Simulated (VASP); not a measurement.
# Cr (C2/c) in VASP: further runs

Runs on Cr. Level: LDA. Tasks: single point.

All numbers are computed with VASP 6.6.1; they aren't measurements. Logs are shortened: lines on timing, memory, paths and dates and some standing lists are left out, and cuts for length are marked.

## (1) The cell of the first run

The typed cell holds 2 atoms: a = 3.991 Å, b = 3.991 Å, c = 2.599 Å, α = 97.11°, β = 97.11°, γ = 147.00°.

## (2) Single point, LDA (10.15 Å³/atom)

The input, INCAR:

```
PREC = Accurate
ENCUT = 500
EDIFF = 1E-6
ISMEAR = -1
SIGMA = 0.1
LREAL = F
LASPH = T
NELM = 120
ALGO = Normal
ISIF = 2
LWAVE = F
LCHARG = F
GGA = CA
NBANDS = 19
GGA_COMPAT = F
```

The input, KPOINTS:

```
Automatic mesh
0
Gamma
  17 17 15
```

The input, POSCAR:

```
Cr
1.0
   -2.7058352134      2.7063761572      1.1336417467
    2.7063761572     -2.7058352134      1.1336417467
    1.6538026396      1.6538026396     -1.1326510071
Cr
2
Direct
    0.0000206302      0.9999793698      1.0000000000
    0.7499793698      0.2500206302      0.5000000000
```

Potentials or basis: VASP PAW LDA potentials, release 64 (Cr_pv).

The run is started by

```console
> cat potpaw_LDA.64/Cr_pv/POTCAR > POTCAR
> mpirun -np 1 vasp_std > vasp.out
```

OUTCAR:

```text
PREC = Accurate
   ENCUT = 500
   EDIFF = 1E-6
   ISMEAR = -1
   LREAL = F
   LASPH = T
   NELM = 120
   ISIF = 2
   GGA = CA

 ion  position               nearest neighbor table
   1  0.000  1.000  0.000-   2 2.31   2 2.31   2 2.31   2 2.31   2 2.81   2 2.81   2 2.82   2 2.82

   2  0.750  0.250  0.500-   1 2.31   1 2.31   1 2.31   1 2.31   1 2.81   1 2.81   1 2.82   1 2.82

  LATTYP: Found a base centered monoclinic cell.
 ALAT       =     2.2672836225
 B/A-ratio  =     3.3758558686
 C/A-ratio  =     1.1461549026
 COS(beta)  =    -0.4355562323

  Lattice vectors:

 A1 = (  -2.7058352134,   2.7063761572,   1.1336417467)
 A2 = (   2.7063761572,  -2.7058352134,   1.1336417467)
 A3 = (   1.6538026396,   1.6538026396,  -1.1326510071)

Analysis of symmetry for initial positions (statically):
=====================================================================
 Subroutine PRICEL returns:
 Original cell was already a primitive cell.

 Routine SETGRP: Setting up the symmetry group for a
 base centered monoclinic supercell.

 Subroutine GETGRP returns: Found  4 space group operations
 (whereof  2 operations were pure point group operations)
 out of a pool of  4 trial point group operations.

The static configuration has the point symmetry C_2 .
 The point group associated with its full space group is C_2h.

Analysis of symmetry for dynamics (positions and initial velocities):
=====================================================================
 Subroutine PRICEL returns:
 Original cell was already a primitive cell.

 Routine SETGRP: Setting up the symmetry group for a
 base centered monoclinic supercell.

 Subroutine GETGRP returns: Found  4 space group operations
 (whereof  2 operations were pure point group operations)
 out of a pool of  4 trial point group operations.

The dynamic configuration has the point symmetry C_2 .
 The point group associated with its full space group is C_2h.

 Subroutine INISYM returns: Found  4 space group operations
 (whereof  2 operations are pure point group operations),
 and found     1 'primitive' translations

----------------------------------------------------------------------------------------

                                     Primitive cell

  volume of cell :      20.2972

  direct lattice vectors                    reciprocal lattice vectors
    -2.705835213  2.706376157  1.133641747     0.058626302  0.243393661  0.440984388
     2.706376157 -2.705835213  1.133641747     0.243393661  0.058626302  0.440984388
     1.653802640  1.653802640 -1.132651007     0.302284142  0.302284142 -0.000144242

  length of vectors
     3.991385689  3.991385689  2.598658239     0.507094417  0.507094417  0.427494358

  position of ions in fractional coordinates (direct lattice)
     0.000020630  0.999979370  1.000000000
     0.749979370  0.250020630  0.500000000

  ion indices of the primitive-cell ions
   primitive index   ion index
                 1           1
                 2           2

----------------------------------------------------------------------------------------

 KPOINTS: Automatic mesh

Automatic generation of k-mesh.
 Grid dimensions read from file:
 generate k-points for:   17   17   15

 Generating k-lattice:

  Cartesian coordinates                     Fractional coordinates (reciprocal lattice)
     0.003448606  0.014317274  0.025940258     0.058823529  0.000000000 -0.000000000
     0.014317274  0.003448606  0.025940258     0.000000000  0.058823529 -0.000000000
     0.020152276  0.020152276 -0.000009616     0.000000000  0.000000000  0.066666667

  Length of vectors
     0.029829083  0.029829083  0.028499624

  Shift w.r.t. Gamma in fractional coordinates (k-lattice)
     0.000000000  0.000000000  0.000000000

 Subroutine IBZKPT returns following result:
 ===========================================

 Found   1152 irreducible k-points:

 Following reciprocal coordinates:
            Coordinates               Weight
  0.000000  0.000000  0.000000      1.000000
  0.058824 -0.000000  0.000000      4.000000
  0.117647 -0.000000  0.000000      4.000000
  0.176471 -0.000000  0.000000      4.000000
  0.235294 -0.000000  0.000000      4.000000
  0.294118 -0.000000  0.000000      4.000000
[... 16 lines left out ...]
 -0.176471  0.058824 -0.000000      4.000000
 -0.117647  0.058824 -0.000000      4.000000
 [... further k-points ...]
   k-points           NKPTS =   1152   k-points in BZ     NKDIM =   1152   number of bands    NBANDS=     19
   number of dos      NEDOS =    301   number of ions     NIONS =      2
   total plane-waves  NPLWV =  18000
   dimension x,y,z NGX =    30 NGY =   30 NGZ =   20
   dimension x,y,z NGXF=    60 NGYF=   60 NGZF=   40
   ions per type =               2
   NGX,Y,Z   is equivalent  to a cutoff of  12.50, 12.50, 12.79 a.u.
   NGXF,Y,Z  is equivalent  to a cutoff of  24.99, 24.99, 25.59 a.u.
 SYSTEM =  unknown system
   PREC   = accura    normal or accurate (medium, high low for compatibility)
   ISTART =      0    job   : 0-new  1-cont  2-samecut
   ICHARG =      2    charge: 1-file 2-atom 10-const
   ISPIN  =      1    spin polarized calculation?
   LNONCOLLINEAR =      F non collinear calculations
   LSORBIT =      F    spin-orbit coupling
   LASPH  =      T    aspherical Exc in radial PAW
   ENCUT  =  500.0 eV  36.75 Ry    6.06 a.u.   7.28  7.28  4.74*2*pi/ulx,y,z
   NELM   =    120;   NELMIN=  2; NELMDL= -5     # of ELM steps
   EDIFF  = 0.1E-05   stopping-criterion for ELM
   LREAL  =      F    real-space projection
   EDIFFG = 0.1E-04   stopping-criterion for IOM
   NSW    =      0    number of steps for IOM
   IBRION =     -1    ionic relax: 0-MD 1-quasi-New 2-CG
   NFREE  =      0    steps in history (QN), initial steepest desc. (CG)
   ISIF   =      2    stress and relaxation
   ISYM   =      2    0-nonsym 1-usesym 2-fastsym
   POTIM  = 0.5000    time-step for ionic-motion
   TEBEG  =    0.0;   TEEND  =   0.0 temperature during run
   PSTRESS=    0.0 pullay stress
   NELECT =      24.0000    total number of electrons
   NUPDOWN=      -1.0000    fix difference up-down
   EMIN   =  10.00;   EMAX   =-10.00  energy-range for DOS
   EFERMI =   0.00;   METHOD = LEGACY
   ISMEAR =    -1;   SIGMA  =   0.10  broadening in eV -4-tet -1-fermi 0-gaus
   EFERMI_NEDOS =   21; number of points for ismear=-14 and -15
   IALGO  =     38    algorithm
   IMIX   =      4    mixing-type and parameters
     AMIX     =   0.40;   BMIX     =  1.00
     AMIX_MAG =   1.60;   BMIX_MAG =  1.00
  volume/ion in A,a.u.               =      10.15        68.49
  Fermi-wavevector in a.u.,A,eV,Ry     =   1.731145  3.271390 40.774808  2.996864
  Thomas-Fermi vector in A             =   2.805567
   LORBIT       =      0    0 simple, 1 ext, 2 COOP (PROOUT), +10 PAW based schemes
   GGA     = CA    functional components
   LHFCALC =     F    Hartree Fock is set to
   AEXX    =    0.0000 exact exchange contribution
   IVDW    =     0    specifies the selected vdW correction
   LEPSILON=     F    determine dielectric tensor
   LRPA    =     F    only Hartree local field effects (RPA)
 non-spin polarized calculation
  energy-cutoff  :      500.00
  volume of cell :       20.30
 maximum number of plane-waves:       528
 NGX is ok and might be reduce to    30
   NGX = 15   NGY = 15   NGZ =  9

 number of electron      23.9999998 magnetization

 Free energy of the ion-electron system (eV)
  ---------------------------------------------------
  ext. energy  EPLUGINS =         0.00000000
  ---------------------------------------------------
  free energy    TOTEN  =       -20.74241796 eV

  energy without entropy =      -20.68912075  energy(sigma->0) =      -20.71576936

 E-fermi :  12.6238     XC(G=0): -14.7523

 val. band max:       12.6235932558   @ k =  -0.2353  -0.2941   0.2000
 cond. band min:      12.6238476625   @ k =   0.2941   0.1765   0.4000
 fundamental gap:      0.0002544067
 Fermi energy:        12.6237699058

 k-point     1 :       0.0000    0.0000    0.0000
  band No.  band energies     occupation
      1     -30.7688      2.00000
      2     -29.8084      2.00000
      3     -29.3994      2.00000
      4     -29.2285      2.00000
      5     -29.2216      2.00000
      6     -29.1619      2.00000
[... 11 lines left out ...]
     18      15.8618      0.00000
     19      18.3538      0.00000

 k-point     2 :       0.0588   -0.0000    0.0000
  band No.  band energies     occupation
      1     -30.7505      2.00000
      2     -29.8125      2.00000
      3     -29.4093      2.00000
      4     -29.2755      2.00000
      5     -29.2720      2.00000
      6     -29.1640      2.00000
[... 11 lines left out ...]
     18      16.2385      0.00000
     19      18.3541      0.00000

 k-point     3 :       0.1176   -0.0000    0.0000
  band No.  band energies     occupation
      1     -30.6982      2.00000
      2     -29.8250      2.00000
      3     -29.4676      2.00000
      4     -29.4073      2.00000
      5     -29.3812      2.00000
      6     -29.1744      2.00000
[... 11 lines left out ...]
     18      17.4058      0.00000
     19      18.3542      0.00000

 k-point     4 :       0.1765   -0.0000    0.0000
  band No.  band energies     occupation
      1     -30.6197      2.00000
      2     -29.8515      2.00000
      3     -29.6584      2.00000
      4     -29.5985      2.00000
      5     -29.4360      2.00000
      6     -29.1919      2.00000
[... 407 lines left out ...]
     18      18.1070      0.00000
     19      18.3561      0.00000

 k-point    23 :      -0.1765    0.0588   -0.0000
  band No.  band energies     occupation
      1     -30.6630      2.00000
      2     -29.8176      2.00000
      3     -29.4924      2.00000
      4     -29.4067      2.00000
      5     -29.3694      2.00000
      6     -29.2089      2.00000
[... 11 lines left out ...]
     18      17.1074      0.00000
     19      18.3542      0.00000

 k-point    24 :      -0.1176    0.0588   -0.0000
  band No.  band energies     occupation
      1     -30.7253      2.00000
      2     -29.8070      2.00000
      3     -29.4229      2.00000
      4     -29.2722      2.00000
      5     -29.2695      2.00000
      6     -29.1901      2.00000
[... 11 lines left out ...]
     18      16.1241      0.00000
     19      18.3542      0.00000

 [... further k-points ...]

------------------------ aborting loop because EDIFF is reached ----------------------------------------

  FORCE on cell =-STRESS in cart. coord.  units (eV):
  Direction    XX          YY          ZZ          XY          YZ          ZX
  --------------------------------------------------------------------------------------
  -------------------------------------------------------------------------------------
  Total        3.5992349      3.5992349      3.5969033     -0.0948608     -0.0055781     -0.0055781
  in kB      284.1093688    284.1093688    283.9253240     -7.4879334     -0.4403168     -0.4403129
  external PRESSURE =     284.0480205 kB  Pullay stress =       0.0000000 kB

 VOLUME and BASIS-vectors are now :
 -----------------------------------------------------------------------------
  energy-cutoff  :      500.00
  volume of cell :       20.30
      direct lattice vectors                 reciprocal lattice vectors
    -2.705835213  2.706376157  1.133641747     0.058626302  0.243393661  0.440984388
     2.706376157 -2.705835213  1.133641747     0.243393661  0.058626302  0.440984388
     1.653802640  1.653802640 -1.132651007     0.302284142  0.302284142 -0.000144242

 POSITION                                       TOTAL-FORCE (eV/Angst)
 -----------------------------------------------------------------------------------
      2.70626     -2.70572      1.13364         0.001084     -0.001084      0.000000
     -0.52577      2.18011      0.56732        -0.001084      0.001084     -0.000000
 -----------------------------------------------------------------------------------
    total drift:                               -0.000000     -0.000000      0.000000

  FREE ENERGIE OF THE ION-ELECTRON SYSTEM (eV)
  ---------------------------------------------------
  free  energy   TOTEN  =       -20.7424179587 eV

  energy  without entropy=      -20.6891207515  energy(sigma->0) =      -20.71576936
```

Run time: 13 min. Hardware: 1 thread of Intel Xeon 8259CL, shared host; peak memory 0.42 GiB.

Results:

```yaml
Free_energy: -20.7424 eV
Pressure: 28.4 GPa
Band_gap_on_the_k_mesh: zero (bands 12 and 13 overlap by 1.39 eV)
```

Caveat: the cell stands under pressure; the run has no spin polarisation.

## (3) Single point, LDA (10.59 Å³/atom)

This run uses another cell than the first one, of 10.59 Å³/atom.

The input, INCAR:

```
PREC = Accurate
ENCUT = 500
EDIFF = 1E-6
ISMEAR = -1
SIGMA = 0.1
LREAL = False
LASPH = True
NELM = 120
ALGO = Normal
ISIF = 2
LWAVE = False
LCHARG = False
GGA = CA
NBANDS = 19
GGA_COMPAT = False
```

The input, KPOINTS:

```
regular mesh
0
Gamma
  17 17 15
```

The input, POSCAR:

```
Cr
1.0
   -2.7444952253      2.7450438979      1.1498388171
    2.7450438979     -2.7444952253      1.1498388171
    1.6774315840      1.6774315840     -1.1488339221
Cr
2
Direct
    0.0000206302      0.9999793698      1.0000000000
    0.7499793698      0.2500206302      0.5000000000
```

Potentials or basis: VASP PAW LDA potentials, release 64 (Cr_pv).

The run is started by

```console
> cat potpaw_LDA.64/Cr_pv/POTCAR > POTCAR
> mpirun -np 1 vasp_std > vasp.out
```

Run time: 12 min. Hardware: 1 thread of Intel Xeon 8259CL, shared host; peak memory 0.44 GiB.

The run converged. Its results:

```yaml
Free_energy: -20.8553 eV
Pressure: 12.7 GPa
Band_gap_on_the_k_mesh: zero (bands 12 and 13 overlap by 1.23 eV)
```

Stress tensor (GPa, compression positive):
```
12.67 -0.42 -0.04
-0.42 12.67 -0.04
-0.04 -0.04 12.83
```

Levels at points of the mesh, in eV from the Fermi level:
```tsv
k point	band 10	band 11	band 12	band 13	band 14	band 15
(0.00, 0.00, 0.00)	-1.79	-0.93	0.42	0.81	0.82	1.71
```

Caveat: the cell stands under pressure; the run has no spin polarisation. Spin polarisation is off, so any magnetic state and its effect on volume and gap are missing.
